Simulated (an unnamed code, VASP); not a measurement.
**Ge in VASP and in the unnamed code**

```
Ge
1.0
    -2.57449    2.57449    1.39741
     2.57449   -2.57449    1.39741
     2.57449    2.57449   -1.39741
Ge
2
Direct
  0.25000 0.75000 0.50000
  0.50000 0.50000 0.00000
```

Alike in both runs: task relaxation of cell and atoms; functional PBEsol; k mesh 22 × 22 × 22; occupations gaussian, width 0.1 eV; no spin polarisation.

```csv
,VASP,unnamed code
version,VASP 6.6.1,unnamed code
potentials or method,"VASP PAW PBE potentials, release 64 (Ge_d)","scalar-relativistic, plane waves, PAW"
plane-wave cutoff (eV),600,420
valence electrons in the cell,28,28
```

```tsv
	VASP	unnamed code	unnamed code less VASP
gap on the k mesh at the Fermi level, each at its own relaxed structure (eV)	none	none	-
relaxed volume (Å³/atom)	18.37	18.34	-0.023
relaxed length of the cell vector where the two differ most in proportion (Å)	3.881	3.880	-0.0010
```

VASP's potentials were made for PBE, not for PBEsol. A gap of «none» marks a metal or a gap that the smearing closes.
